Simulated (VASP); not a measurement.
# CaF2 (I4/mmm) in VASP: notebook

CaF2 is run at these levels: PBE; tasks: single point.

Program: VASP 6.6.1. These are calculated values, not measurements. Logs are shortened: lines on timing, memory, paths and dates and some standing lists are left out, and cuts for length are marked.

## (1) The cell of the first run

The structure is tetragonal, space group I4/mmm (No. 139). Conventional cell: a = 3.708 Å, b = 3.708 Å, c = 5.026 Å, α = 90.00°, β = 90.00°, γ = 90.00°. Ca (site symmetry 4/mmm) has 8 F at 2.24 Å within 3.0 Å. Within 3.0 Å of F (site symmetry -4m2) lie 4 Ca at 2.24 Å and 6 F at 2.51 to 2.62 Å.

## (2) Single point, PBE (strain -0.040 along x and y, -0.080 along z)

INCAR reads:

```
SYSTEM = CaF2
ALGO     = Normal         ! electronic algorithm
EDIFF    = 1E-6           ! SCF threshold, eV
ENCUT    = 600            ! plane-wave cutoff, eV
GGA      = PE             ! functional
GGA_COMPAT= .False.      
ISIF     = 2              ! what is computed and relaxed
ISMEAR   = 0              ! smearing method
LASPH    = .True.         ! aspherical terms in the spheres
LCHARG   = .False.        ! write CHGCAR
LREAL    = .False.        ! projectors in reciprocal space
LWAVE    = .False.        ! write WAVECAR
NBANDS   = 19             ! bands
NELM     = 120            ! most SCF steps
PREC     = Accurate       ! precision mode
SIGMA    = 0.05           ! smearing width, eV
```

KPOINTS reads:

```
k-points
0
Gamma
  8 8 8
  0 0 0
```

POSCAR reads:

```
CaF2
1.0
    0.0000000000      2.6220000000      2.5127500000
    2.6220000000      0.0000000000      2.5127500000
    2.6220000000      2.6220000000      0.0000000000
Ca F
1 2
Direct
    0.0000000000      0.0000000000      0.0000000000
    0.2500000000      0.2500000000      0.2500000000
    0.7500000000      0.7500000000      0.7500000000
```

Potentials or basis: VASP PAW PBE potentials, release 64 (Ca_sv, F).

Run with:

```console
cat potpaw_PBE.64/Ca_sv/POTCAR potpaw_PBE.64/F/POTCAR > POTCAR
mpirun -np 1 vasp_std > vasp.out
```

OUTCAR:

```text
SYSTEM = CaF2
   EDIFF = 1E-6
   ENCUT = 600
   GGA = PE
   ISIF = 2
   ISMEAR = 0
   LASPH = .True.
   LREAL = .False.
   NELM = 120
   PREC = Accurate

 ion  position               nearest neighbor table
   1  0.000  0.000  0.000-   3 2.24   3 2.24   2 2.24   2 2.24   3 2.24   2 2.24   3 2.24   2 2.24

   2  0.250  0.250  0.250-   1 2.24   1 2.24   1 2.24   1 2.24
   3  0.750  0.750  0.750-   1 2.24   1 2.24   1 2.24   1 2.24

  LATTYP: Found a body centered tetragonal cell.
 ALAT       =     3.7080679605
 C/A-ratio  =     1.3552879973

  Lattice vectors:

 A1 = (   0.0000000000,  -2.6220000000,  -2.5127500000)
 A2 = (   0.0000000000,   2.6220000000,  -2.5127500000)
 A3 = (   2.6220000000,   0.0000000000,   2.5127500000)

Analysis of symmetry for initial positions (statically):
=====================================================================
 Subroutine PRICEL returns:
 Original cell was already a primitive cell.

 Routine SETGRP: Setting up the symmetry group for a
 body centered tetragonal supercell.

 Subroutine GETGRP returns: Found 16 space group operations
 (whereof 16 operations were pure point group operations)
 out of a pool of 16 trial point group operations.

The static configuration has the point symmetry D_4h.

Analysis of symmetry for dynamics (positions and initial velocities):
=====================================================================
 Subroutine PRICEL returns:
 Original cell was already a primitive cell.

 Routine SETGRP: Setting up the symmetry group for a
 body centered tetragonal supercell.

 Subroutine GETGRP returns: Found 16 space group operations
 (whereof 16 operations were pure point group operations)
 out of a pool of 16 trial point group operations.

The dynamic configuration has the point symmetry D_4h.

 Subroutine INISYM returns: Found 16 space group operations
 (whereof 16 operations are pure point group operations),
 and found     1 'primitive' translations

----------------------------------------------------------------------------------------

                                     Primitive cell

  volume of cell :      34.5497

  direct lattice vectors                    reciprocal lattice vectors
     0.000000000  2.622000000  2.512750000    -0.190694127  0.190694127  0.198985176
     2.622000000  0.000000000  2.512750000     0.190694127 -0.190694127  0.198985176
     2.622000000  2.622000000  0.000000000     0.190694127  0.190694127 -0.198985176

  length of vectors
     3.631638275  3.631638275  3.708067961     0.335147132  0.335147132  0.335147132

  position of ions in fractional coordinates (direct lattice)
     0.000000000  0.000000000  0.000000000
     0.250000000  0.250000000  0.250000000
     0.750000000  0.750000000  0.750000000

  ion indices of the primitive-cell ions
   primitive index   ion index
                 1           1
                 2           2
                 3           3

----------------------------------------------------------------------------------------

 KPOINTS: k-points

Automatic generation of k-mesh.
 Grid dimensions read from file:
 generate k-points for:    8    8    8

 Generating k-lattice:

  Cartesian coordinates                     Fractional coordinates (reciprocal lattice)
    -0.023836766  0.023836766  0.024873147     0.125000000  0.000000000  0.000000000
     0.023836766 -0.023836766  0.024873147     0.000000000  0.125000000  0.000000000
     0.023836766  0.023836766 -0.024873147    -0.000000000 -0.000000000  0.125000000

  Length of vectors
     0.041893391  0.041893391  0.041893391

  Shift w.r.t. Gamma in fractional coordinates (k-lattice)
     0.000000000  0.000000000  0.000000000

 Subroutine IBZKPT returns following result:
 ===========================================

 Found     59 irreducible k-points:

 Following reciprocal coordinates:
            Coordinates               Weight
  0.000000  0.000000  0.000000      1.000000
  0.125000  0.000000  0.000000      8.000000
  0.250000  0.000000  0.000000      8.000000
  0.375000  0.000000  0.000000      8.000000
  0.500000  0.000000  0.000000      4.000000
  0.125000  0.125000  0.000000      2.000000
[... 16 lines left out ...]
  0.250000  0.000000  0.125000     16.000000
  0.375000  0.000000  0.125000     16.000000
 [... further k-points ...]
   k-points           NKPTS =     59   k-points in BZ     NKDIM =     59   number of bands    NBANDS=     19
   number of dos      NEDOS =    301   number of ions     NIONS =      3
   total plane-waves  NPLWV =  27000
   dimension x,y,z NGX =    30 NGY =   30 NGZ =   30
   dimension x,y,z NGXF=    60 NGYF=   60 NGZF=   60
   ions per type =               1   2
   NGX,Y,Z   is equivalent  to a cutoff of  13.73, 13.73, 13.45 a.u.
   NGXF,Y,Z  is equivalent  to a cutoff of  27.47, 27.47, 26.90 a.u.
 SYSTEM =  CaF2
   PREC   = accura    normal or accurate (medium, high low for compatibility)
   ISTART =      0    job   : 0-new  1-cont  2-samecut
   ICHARG =      2    charge: 1-file 2-atom 10-const
   ISPIN  =      1    spin polarized calculation?
   LNONCOLLINEAR =      F non collinear calculations
   LSORBIT =      F    spin-orbit coupling
   LASPH  =      T    aspherical Exc in radial PAW
   ENCUT  =  600.0 eV  44.10 Ry    6.64 a.u.   7.25  7.25  7.41*2*pi/ulx,y,z
   NELM   =    120;   NELMIN=  2; NELMDL= -5     # of ELM steps
   EDIFF  = 0.1E-05   stopping-criterion for ELM
   LREAL  =      F    real-space projection
   EDIFFG = 0.1E-04   stopping-criterion for IOM
   NSW    =      0    number of steps for IOM
   IBRION =     -1    ionic relax: 0-MD 1-quasi-New 2-CG
   NFREE  =      0    steps in history (QN), initial steepest desc. (CG)
   ISIF   =      2    stress and relaxation
   ISYM   =      2    0-nonsym 1-usesym 2-fastsym
   POTIM  = 0.5000    time-step for ionic-motion
   TEBEG  =    0.0;   TEEND  =   0.0 temperature during run
   PSTRESS=    0.0 pullay stress
   NELECT =      24.0000    total number of electrons
   NUPDOWN=      -1.0000    fix difference up-down
   EMIN   =  10.00;   EMAX   =-10.00  energy-range for DOS
   EFERMI =   0.00;   METHOD = LEGACY
   ISMEAR =     0;   SIGMA  =   0.05  broadening in eV -4-tet -1-fermi 0-gaus
   EFERMI_NEDOS =   21; number of points for ismear=-14 and -15
   IALGO  =     38    algorithm
   IMIX   =      4    mixing-type and parameters
     AMIX     =   0.40;   BMIX     =  1.00
     AMIX_MAG =   1.60;   BMIX_MAG =  1.00
  volume/ion in A,a.u.               =      11.52        77.72
  Fermi-wavevector in a.u.,A,eV,Ry     =   1.449874  2.739865 28.601291  2.102136
  Thomas-Fermi vector in A             =   2.567551
   LORBIT       =      0    0 simple, 1 ext, 2 COOP (PROOUT), +10 PAW based schemes
   GGA     = PE    functional components
   LHFCALC =     F    Hartree Fock is set to
   AEXX    =    0.0000 exact exchange contribution
   IVDW    =     0    specifies the selected vdW correction
   LEPSILON=     F    determine dielectric tensor
   LRPA    =     F    only Hartree local field effects (RPA)
 non-spin polarized calculation
 Gauss-broadening in eV      SIGMA  =   0.05
  energy-cutoff  :      600.00
  volume of cell :       34.55
 maximum number of plane-waves:      1187
 NGX is ok and might be reduce to    30
   NGX = 15   NGY = 15   NGZ = 15

 number of electron      24.0000012 magnetization

 Free energy of the ion-electron system (eV)
  ---------------------------------------------------
  ext. energy  EPLUGINS =         0.00000000
  ---------------------------------------------------
  free energy    TOTEN  =       -16.85375407 eV

  energy without entropy =      -16.85375407  energy(sigma->0) =      -16.85375407

 E-fermi :   0.4684     XC(G=0): -10.4799

 val. band max:        0.2225434908   @ k =   0.5000   0.5000   0.0000
 cond. band min:       8.2760224445   @ k =   0.0000   0.0000   0.0000
 fundamental gap:      8.0534789537
 Fermi energy:         0.4683560484

 k-point     1 :       0.0000    0.0000    0.0000
  band No.  band energies     occupation
      1     -35.2838      2.00000
      2     -20.3514      2.00000
      3     -19.2995      2.00000
      4     -16.2053      2.00000
      5     -16.2020      2.00000
      6     -16.2020      2.00000
[... 11 lines left out ...]
     18      12.6800      0.00000
     19      18.2551      0.00000

 k-point     2 :       0.1250    0.0000    0.0000
  band No.  band energies     occupation
      1     -35.2717      2.00000
      2     -20.4122      2.00000
      3     -19.3599      2.00000
      4     -16.2161      2.00000
      5     -16.2154      2.00000
      6     -16.1106      2.00000
[... 11 lines left out ...]
     18      12.5847      0.00000
     19      17.6967      0.00000

 k-point     3 :       0.2500    0.0000    0.0000
  band No.  band energies     occupation
      1     -35.2424      2.00000
      2     -20.5207      2.00000
      3     -19.5501      2.00000
      4     -16.2499      2.00000
      5     -16.2418      2.00000
      6     -15.8720      2.00000
[... 11 lines left out ...]
     18      12.4165      0.00000
     19      16.5008      0.00000

 k-point     4 :       0.3750    0.0000    0.0000
  band No.  band energies     occupation
      1     -35.2129      2.00000
      2     -20.5758      2.00000
      3     -19.7953      2.00000
      4     -16.2832      2.00000
      5     -16.2679      2.00000
      6     -15.6187      2.00000
[... 11 lines left out ...]
     18      12.2715      0.00000
     19      15.7973      0.00000

 k-point     5 :       0.5000    0.0000    0.0000
  band No.  band energies     occupation
      1     -35.2006      2.00000
      2     -20.5778      2.00000
      3     -19.9167      2.00000
      4     -16.2969      2.00000
      5     -16.2786      2.00000
      6     -15.5109      2.00000
[... 11 lines left out ...]
     18      12.2069      0.00000
     19      15.7781      0.00000
[... 334 lines left out ...]
      2     -20.7515      2.00000
      3     -19.8494      2.00000
      4     -16.4320      2.00000
      5     -16.4320      2.00000
      6     -15.2790      2.00000
[... 11 lines left out ...]
     18      15.2224      0.00000
     19      16.7791      0.00000

 k-point    22 :       0.1250    0.0000    0.1250
  band No.  band energies     occupation
      1     -35.2681      2.00000
      2     -20.4455      2.00000
      3     -19.3633      2.00000
      4     -16.2383      2.00000
      5     -16.2290      2.00000
      6     -16.0495      2.00000
[... 11 lines left out ...]
     18      12.5465      0.00000
     19      18.0666      0.00000

 k-point    23 :       0.2500    0.0000    0.1250
  band No.  band energies     occupation
      1     -35.2448      2.00000
      2     -20.5477      2.00000
      3     -19.4954      2.00000
      4     -16.2676      2.00000
      5     -16.2337      2.00000
      6     -15.8742      2.00000
[... 11 lines left out ...]
     18      12.4315      0.00000
     19      17.2527      0.00000

 k-point    24 :       0.3750    0.0000    0.1250
  band No.  band energies     occupation
      1     -35.2153      2.00000
      2     -20.6011      2.00000
      3     -19.7497      2.00000
      4     -16.2947      2.00000
      5     -16.2040      2.00000
      6     -15.6774      2.00000
[... 11 lines left out ...]
     18      12.5536      0.00000
     19      16.2924      0.00000

 [... further k-points ...]
[... 5 lines left out ...]
  --------------------------------------------------------------------------------------
  -------------------------------------------------------------------------------------
  Total        4.6426718      4.6426718      5.9224746      0.0000000      0.0000000     -0.0000000
  in kB      215.2949860    215.2949860    274.6433797      0.0000000      0.0000000     -0.0000000
  external PRESSURE =     235.0777839 kB  Pullay stress =       0.0000000 kB

 VOLUME and BASIS-vectors are now :
 -----------------------------------------------------------------------------
  energy-cutoff  :      600.00
  volume of cell :       34.55
      direct lattice vectors                 reciprocal lattice vectors
     0.000000000  2.622000000  2.512750000    -0.190694127  0.190694127  0.198985176
     2.622000000  0.000000000  2.512750000     0.190694127 -0.190694127  0.198985176
     2.622000000  2.622000000  0.000000000     0.190694127  0.190694127 -0.198985176

 POSITION                                       TOTAL-FORCE (eV/Angst)
 -----------------------------------------------------------------------------------
      0.00000      0.00000      0.00000        -0.000000      0.000000     -0.000000
      1.31100      1.31100      1.25638        -0.000000     -0.000000     -0.000000
      3.93300      3.93300      3.76912         0.000000      0.000000      0.000000
 -----------------------------------------------------------------------------------
    total drift:                                0.000000     -0.000000      0.000000

  FREE ENERGIE OF THE ION-ELECTRON SYSTEM (eV)
  ---------------------------------------------------
  free  energy   TOTEN  =       -16.8537540705 eV

  energy  without entropy=      -16.8537540705  energy(sigma->0) =      -16.85375407
```

Wall time 36 s (1 thread of Intel Xeon 6455B, shared host); peak memory 0.2 GiB.

What came out:

- Free energy: -16.8538 eV
- Pressure: 23.5 GPa
- Band gap on the k mesh: 8.05 eV, indirect (least direct gap 8.30 eV)

Stress tensor (GPa, compression positive):
```
21.53  0.00  0.00
 0.00 21.53  0.00
 0.00  0.00 27.46
```

Caveat: the cell differs from its parent crystal (strain -0.040 along x and y, -0.080 along z). A k mesh can miss the band edges.

## (3) Single point, PBE (strain +0.000 along x and y, -0.040 along z)

INCAR reads:

```
ALGO = Normal
EDIFF = 1E-6
ENCUT = 600
GGA = PE
GGA_COMPAT = False
ISIF = 2
ISMEAR = 0
LASPH = True
LCHARG = False
LREAL = False
LWAVE = False
NBANDS = 19
NELM = 120
PREC = Accurate
SIGMA = 0.05
```

KPOINTS reads:

```
k-points
0
Gamma
  8 8 8
```

POSCAR reads:

```
CaF2
1.0
    0.0000000000      2.7312500000      2.6220000000
    2.7312500000      0.0000000000      2.6220000000
    2.7312500000      2.7312500000      0.0000000000
Ca F
1 2
Direct
    0.0000000000      0.0000000000      0.0000000000
    0.2500000000      0.2500000000      0.2500000000
    0.7500000000      0.7500000000      0.7500000000
```

Potentials or basis: VASP PAW PBE potentials, release 64 (Ca_sv, F).

Run with:

```console
cat potpaw_PBE.64/Ca_sv/POTCAR potpaw_PBE.64/F/POTCAR > POTCAR
mpirun -np 1 vasp_std > vasp.out
```

OUTCAR:

```text
EDIFF = 1E-6
   ENCUT = 600
   GGA = PE
   ISIF = 2
   ISMEAR = 0
   LASPH = True
   LREAL = False
   NELM = 120
   PREC = Accurate

 ion  position               nearest neighbor table
   1  0.000  0.000  0.000-   2 2.33   3 2.33   3 2.33   3 2.33   3 2.33   2 2.33   2 2.33   2 2.33

   2  0.250  0.250  0.250-   1 2.33   1 2.33   1 2.33   1 2.33
   3  0.750  0.750  0.750-   1 2.33   1 2.33   1 2.33   1 2.33

  LATTYP: Found a body centered tetragonal cell.
 ALAT       =     3.8625707922
[... 198 lines left out ...]
      6     -17.5194      2.00000
[... 505 lines left out ...]
      6     -17.1162      2.00000
[... 11 lines left out ...]
     18      10.8155      0.00000
     19      14.2242      0.00000

 [... further k-points ...]
[... 5 lines left out ...]
  --------------------------------------------------------------------------------------
  -------------------------------------------------------------------------------------
  Total        1.1519820      1.1519820      2.3696272      0.0000000     -0.0000000      0.0000000
  in kB       47.1813866     47.1813866     97.0521178      0.0000000     -0.0000000      0.0000000
  external PRESSURE =      63.8049636 kB  Pullay stress =       0.0000000 kB

 VOLUME and BASIS-vectors are now :
 -----------------------------------------------------------------------------
  energy-cutoff  :      600.00
  volume of cell :       39.12
      direct lattice vectors                 reciprocal lattice vectors
     0.000000000  2.731250000  2.622000000    -0.183066362  0.183066362  0.190694127
     2.731250000  0.000000000  2.622000000     0.183066362 -0.183066362  0.190694127
     2.731250000  2.731250000  0.000000000     0.183066362  0.183066362 -0.190694127

 POSITION                                       TOTAL-FORCE (eV/Angst)
 -----------------------------------------------------------------------------------
      0.00000      0.00000      0.00000        -0.000000     -0.000000     -0.000000
      1.36563      1.36563      1.31100         0.000000      0.000000     -0.000000
      4.09688      4.09688      3.93300        -0.000000     -0.000000      0.000000
 -----------------------------------------------------------------------------------
    total drift:                                0.000000     -0.000000      0.000000

  FREE ENERGIE OF THE ION-ELECTRON SYSTEM (eV)
  ---------------------------------------------------
  free  energy   TOTEN  =       -17.2693248169 eV

  energy  without entropy=      -17.2693248169  energy(sigma->0) =      -17.26932482
```

It took 45 s on 1 thread of Intel Xeon 6455B, shared host; peak memory 0.2 GiB.

What came out:

```
Free energy            : -17.2693 eV
Pressure               : 6.4 GPa
Band gap on the k mesh : 7.32 eV, indirect (least direct gap 7.55 eV)
```

Levels at points of the mesh, in eV from the valence-band top:
```
           k point  band 10  band 11  band 12  band 13  band 14  band 15
(0.00, 0.00, 0.00)    -0.53    -0.53    -0.23     7.32     9.01     9.30
(0.50, 0.00, 0.00)    -1.46    -1.04    -1.02     9.36     9.40     9.82
(0.50, 0.50, 0.00)    -0.62    -0.62     0.00     8.06     9.76    10.13
(0.50, 0.00, 0.50)    -0.70    -0.34    -0.24     8.02     9.47    10.13
```

Caveat: the cell differs from its parent crystal (strain +0.000 along x and y, -0.040 along z).
